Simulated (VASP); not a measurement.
# Li3Si2N3 (P6/mmm) in VASP: further runs, part 2 of 2

VASP 6.6.1. The steps go on from the part before.

## (3) Single point, PBE

This run uses another cell than the first one, of 11.27 Å³/atom.

INCAR

```
SYSTEM = Li3Si2N3
ALGO = Normal ; EDIFF = 1E-6
ENCUT = 750 ; GGA = PE
GGA_COMPAT = .FALSE. ; ISIF = 2
ISMEAR = 0 ; LASPH = .TRUE.
LCHARG = .FALSE. ; LREAL = .FALSE.
LWAVE = .FALSE. ; NBANDS = 26
NELM = 120 ; PREC = Accurate
SIGMA = 0.2
```

KPOINTS

```
k-points
0
G
  5 5 3
  0 0 0
```

POSCAR

```
Li3Si2N3
1.0
    4.9201462877     -0.0000000034      0.0000000000
   -2.4600731409      4.2609716772      0.0000000000
    0.0000000000      0.0000000000      4.2990367681
Li Si N
3 2 3
Direct
    0.5000000000      0.0000000000      0.0000000000
    0.0000000000      0.5000000000      0.0000000000
    0.5000000000      0.5000000000      0.0000000000
    0.0000000000      0.0000000000      0.0000000000
    0.0000000000      0.0000000000      0.5000000000
    0.5000000000      0.0000000000      0.5000000000
    0.0000000000      0.5000000000      0.5000000000
    0.5000000000      0.5000000000      0.5000000000
```

Potentials or basis: VASP PAW PBE potentials, release 64 (Li_sv, Si, N).

Started as:

```bash
$ cat potpaw_PBE.64/Li_sv/POTCAR potpaw_PBE.64/Si/POTCAR potpaw_PBE.64/N/POTCAR > POTCAR
$ mpirun -np 1 vasp_std > vasp.out
```

OUTCAR:

```text
SYSTEM = Li3Si2N3
   EDIFF = 1E-6
   ENCUT = 750
   GGA = PE
   ISIF = 2
   ISMEAR = 0
   LASPH = .TRUE.
   LREAL = .FALSE.
   NELM = 120
   PREC = Accurate

 ion  position               nearest neighbor table
   1  0.500  0.000  0.000-   6 2.15   6 2.15   4 2.46   4 2.46   3 2.46   3 2.46   2 2.46   2 2.46

   2  0.000  0.500  0.000-   7 2.15   7 2.15   3 2.46   3 2.46   4 2.46   4 2.46   1 2.46   1 2.46

   3  0.500  0.500  0.000-   8 2.15   8 2.15   2 2.46   2 2.46   1 2.46   1 2.46   4 2.46   4 2.46
[... 5 lines left out ...]
   6  0.500  0.000  0.500-   1 2.15   1 2.15   5 2.46   5 2.46
   7  0.000  0.500  0.500-   2 2.15   2 2.15   5 2.46   5 2.46
   8  0.500  0.500  0.500-   3 2.15   3 2.15   5 2.46   5 2.46

  LATTYP: Found a hexagonal cell.
 ALAT       =     4.9201462877
 C/A-ratio  =     0.8737619812

  Lattice vectors:

 A1 = (   4.9201462877,  -0.0000000034,   0.0000000000)
 A2 = (  -2.4600731409,   4.2609716772,   0.0000000000)
 A3 = (   0.0000000000,   0.0000000000,   4.2990367681)

Analysis of symmetry for initial positions (statically):
=====================================================================
 Subroutine PRICEL returns:
 Original cell was already a primitive cell.

 Routine SETGRP: Setting up the symmetry group for a
 hexagonal supercell.

 Subroutine GETGRP returns: Found 24 space group operations
 (whereof 24 operations were pure point group operations)
 out of a pool of 24 trial point group operations.

The static configuration has the point symmetry D_6h.

Analysis of symmetry for dynamics (positions and initial velocities):
=====================================================================
 Subroutine PRICEL returns:
 Original cell was already a primitive cell.

 Routine SETGRP: Setting up the symmetry group for a
 hexagonal supercell.

 Subroutine GETGRP returns: Found 24 space group operations
 (whereof 24 operations were pure point group operations)
 out of a pool of 24 trial point group operations.

The dynamic configuration has the point symmetry D_6h.

 Subroutine INISYM returns: Found 24 space group operations
 (whereof 24 operations are pure point group operations),
 and found     1 'primitive' translations

----------------------------------------------------------------------------------------

                                     Primitive cell

  volume of cell :      90.1276

  direct lattice vectors                    reciprocal lattice vectors
     4.920146288 -0.000000003  0.000000000     0.203245989  0.117344127  0.000000000
    -2.460073141  4.260971677  0.000000000     0.000000000  0.234688253  0.000000000
     0.000000000  0.000000000  4.299036768     0.000000000  0.000000000  0.232610246

  length of vectors
     4.920146288  4.920146288  4.299036768     0.234688253  0.234688253  0.232610246

  position of ions in fractional coordinates (direct lattice)
     0.500000000  1.000000000  0.000000000
     0.000000000  0.500000000  0.000000000
     0.500000000  0.500000000  0.000000000
     0.000000000  0.000000000  0.000000000
     0.000000000  0.000000000  0.500000000
     0.500000000  1.000000000  0.500000000
[... 45 lines left out ...]
  0.200000  0.200000  0.000000      6.000000
  0.400000  0.200000  0.000000      6.000000
  0.000000  0.000000  0.333333      2.000000
  0.200000  0.000000  0.333333     12.000000
  0.400000  0.000000  0.333333     12.000000
  0.200000  0.200000  0.333333     12.000000
  0.400000  0.200000  0.333333     12.000000
   k-points           NKPTS =     10   k-points in BZ     NKDIM =     10   number of bands    NBANDS=     26
   number of dos      NEDOS =    301   number of ions     NIONS =      8
   total plane-waves  NPLWV =  92160
   dimension x,y,z NGX =    48 NGY =   48 NGZ =   40
   dimension x,y,z NGXF=    96 NGYF=   96 NGZF=   80
   ions per type =               3   2   3
   NGX,Y,Z   is equivalent  to a cutoff of  16.22, 16.22, 15.47 a.u.
   NGXF,Y,Z  is equivalent  to a cutoff of  32.44, 32.44, 30.94 a.u.
 SYSTEM =  Li3Si2N3
   PREC   = accura    normal or accurate (medium, high low for compatibility)
   ISTART =      0    job   : 0-new  1-cont  2-samecut
   ICHARG =      2    charge: 1-file 2-atom 10-const
   ISPIN  =      1    spin polarized calculation?
   LNONCOLLINEAR =      F non collinear calculations
   LSORBIT =      F    spin-orbit coupling
   LASPH  =      T    aspherical Exc in radial PAW
   ENCUT  =  750.0 eV  55.12 Ry    7.42 a.u.  10.99 10.99  9.60*2*pi/ulx,y,z
   NELM   =    120;   NELMIN=  2; NELMDL= -5     # of ELM steps
   EDIFF  = 0.1E-05   stopping-criterion for ELM
   LREAL  =      F    real-space projection
   EDIFFG = 0.1E-04   stopping-criterion for IOM
   NSW    =      0    number of steps for IOM
   IBRION =     -1    ionic relax: 0-MD 1-quasi-New 2-CG
   NFREE  =      0    steps in history (QN), initial steepest desc. (CG)
   ISIF   =      2    stress and relaxation
   ISYM   =      2    0-nonsym 1-usesym 2-fastsym
   POTIM  = 0.5000    time-step for ionic-motion
   TEBEG  =    0.0;   TEEND  =   0.0 temperature during run
   PSTRESS=    0.0 pullay stress
   NELECT =      32.0000    total number of electrons
   NUPDOWN=      -1.0000    fix difference up-down
   EMIN   =  10.00;   EMAX   =-10.00  energy-range for DOS
   EFERMI =   0.00;   METHOD = LEGACY
   ISMEAR =     0;   SIGMA  =   0.20  broadening in eV -4-tet -1-fermi 0-gaus
   EFERMI_NEDOS =   21; number of points for ismear=-14 and -15
   IALGO  =     38    algorithm
   IMIX   =      4    mixing-type and parameters
     AMIX     =   0.40;   BMIX     =  1.00
     AMIX_MAG =   1.60;   BMIX_MAG =  1.00
  volume/ion in A,a.u.               =      11.27        76.03
  Fermi-wavevector in a.u.,A,eV,Ry     =   1.159237  2.190640 18.283921  1.343830
  Thomas-Fermi vector in A             =   2.295831
   LORBIT       =      0    0 simple, 1 ext, 2 COOP (PROOUT), +10 PAW based schemes
   GGA     = PE    functional components
   LHFCALC =     F    Hartree Fock is set to
   AEXX    =    0.0000 exact exchange contribution
   IVDW    =     0    specifies the selected vdW correction
   LEPSILON=     F    determine dielectric tensor
   LRPA    =     F    only Hartree local field effects (RPA)
 non-spin polarized calculation
 Gauss-broadening in eV      SIGMA  =   0.20
  energy-cutoff  :      750.00
  volume of cell :       90.13
 maximum number of plane-waves:      4219
 NGX is ok and might be reduce to    48

 number of electron      32.0000000 magnetization

 Free energy of the ion-electron system (eV)
  ---------------------------------------------------
  ext. energy  EPLUGINS =         0.00000000
  ---------------------------------------------------
  free energy    TOTEN  =       -31.64126821 eV

  energy without entropy =      -31.56568838  energy(sigma->0) =      -31.60347829

 E-fermi :   4.7357     XC(G=0): -10.1449

 val. band max:        4.7135889947   @ k =   0.2000   0.0000   0.0000
 cond. band min:       4.7368239718   @ k =   0.0000   0.0000   0.0000
 fundamental gap:      0.0232349771
 Fermi energy:         4.7357489490

 k-point     1 :       0.0000    0.0000    0.0000
  band No.  band energies     occupation
      1     -41.0509      2.00000
      2     -40.9617      2.00000
      3     -40.9617      2.00000
      4     -10.1804      2.00000
      5      -6.9554      2.00000
      6      -6.9554      2.00000
[... 279 lines left out ...]
     25      12.6069      0.00000
     26      12.6857      0.00000

------------------------ aborting loop because EDIFF is reached ----------------------------------------

  FORCE on cell =-STRESS in cart. coord.  units (eV):
  Direction    XX          YY          ZZ          XY          YZ          ZX
  --------------------------------------------------------------------------------------
  -------------------------------------------------------------------------------------
  Total        0.1060726      0.1060726     -0.2931748      0.0000000     -0.0000000      0.0000000
  in kB        1.8856278      1.8856278     -5.2116991      0.0000000     -0.0000000      0.0000000
  external PRESSURE =      -0.4801479 kB  Pullay stress =       0.0000000 kB

 VOLUME and BASIS-vectors are now :
 -----------------------------------------------------------------------------
  energy-cutoff  :      750.00
  volume of cell :       90.13
      direct lattice vectors                 reciprocal lattice vectors
     4.920146288 -0.000000003  0.000000000     0.203245989  0.117344127  0.000000000
    -2.460073141  4.260971677  0.000000000     0.000000000  0.234688253  0.000000000
     0.000000000  0.000000000  4.299036768     0.000000000  0.000000000  0.232610246

 POSITION                                       TOTAL-FORCE (eV/Angst)
 -----------------------------------------------------------------------------------
      2.46007     -0.00000      0.00000         0.000000      0.000000      0.000000
     -1.23004      2.13049      0.00000        -0.000000      0.000000      0.000000
      1.23004      2.13049      0.00000        -0.000000      0.000000      0.000000
      0.00000      0.00000      0.00000        -0.000000      0.000000      0.000000
      0.00000      0.00000      2.14952        -0.000000      0.000000      0.000000
      2.46007     -0.00000      2.14952        -0.000000      0.000000      0.000000
     -1.23004      2.13049      2.14952        -0.000000      0.000000      0.000000
      1.23004      2.13049      2.14952        -0.000000      0.000000      0.000000
 -----------------------------------------------------------------------------------
    total drift:                               -0.000000      0.000000      0.000000

  FREE ENERGIE OF THE ION-ELECTRON SYSTEM (eV)
  ---------------------------------------------------
  free  energy   TOTEN  =       -31.6412682082 eV

  energy  without entropy=      -31.5656883804  energy(sigma->0) =      -31.60347829
```

It took 1.7 min on 1 thread of Intel Xeon (Emerald Rapids), shared host; peak memory 0.28 GiB.

What came out:

| Property | Result |
| --- | --- |
| Free energy | -31.6413 eV |
| Pressure | 0.0 GPa |
| Band gap on the k mesh | zero (bands 16 and 17 overlap by 0.29 eV) |

Stress tensor (GPa, compression positive):
```
 0.19  0.00  0.00
 0.00  0.19  0.00
 0.00  0.00 -0.52
```

Levels at points of the mesh, in eV from the Fermi level:
```csv
k point,band 12,band 13,band 14,band 15,band 16,band 17,band 18,band 19,band 20,band 21
"(0.00, 0.00, 0.00)",-1.63,-1.49,-1.04,-1.04,0.00,0.00,0.97,2.09,2.09,3.61
```

Caveat: the k points lie up to 0.49 Å⁻¹ apart.

The gap in the log of VASP goes by the Fermi energy; the results here count the filled bands.